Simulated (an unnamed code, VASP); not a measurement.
**HfNbF3 in VASP and in the unnamed code**

```xyz
5
Lattice="2.9873 0.0000 0.0000 0.0000 3.7283 3.3891 0.0000 -3.7283 3.3891" Properties=species:S:1:pos:R:3 pbc="T T T"
Hf    1.4937    0.0000    1.8699
Nb    0.0000    0.0000   -0.5143
F     1.4937   -1.5455    5.6817
F     1.4937    1.5455    5.6817
F     0.0000    0.0000    3.5010
```

Change from the starting cell: species swapped into the ZrPbO3 type (Amm2, No. 38).

Alike in both runs: functional PBE; k mesh 4 × 4 × 4; occupations gaussian, width 0.1 eV; collinear spin.

The unnamed code relaxed the structure, and its values are those at the end. VASP's run is a single point on that final structure, the one shown.

```csv
,VASP,unnamed code
version,VASP 6.6.1,unnamed code
potentials or method,"VASP PAW PBE potentials, release 64 (Hf_pv, Nb_sv, F)","scalar-relativistic, plane waves, PAW"
plane-wave cutoff (eV),520,420
valence electrons in the cell,44,60
```

The unnamed code gave:

| Quantity | Value |
| --- | --- |
| gap on the k mesh at the Fermi level (eV) | 0.57 |
| least direct gap on the mesh (eV) | 0.67 |
| pressure (GPa) | 0.0 |
| rms of the force components (eV/Å) | 0.005 |

Problem. Which values does VASP return?

Solution. gap on the k mesh at the Fermi level (eV): 0.57; least direct gap on the mesh (eV): 0.67; pressure (GPa): -1.0; rms of the force components (eV/Å): 0.061.

VASP's potentials hold 44 valence electrons a cell and the unnamed code's 60, so a difference there can come from the potentials and not from the codes. The unnamed code's warnings: no starting moments.

The k mesh is coarse, so the values compare programs but aren't converged. Spin-orbit coupling is off throughout.

Cost of the runs:

- unnamed code: 14 min of wall time on 1 thread of an Intel Xeon at 2.5 GHz (Skylake/Cascade Lake), started by `dft run input.yaml --threads 1 --pin off --max-ram 2560MiB --backend cpu --events-out ev --progress --plain --runs-dir out`.

Each run was timed once on a shared host, so it is rough. The unnamed code's time covers its whole relaxation, of 30 steps. The unnamed code was a development build. These times show the scale of the cost.
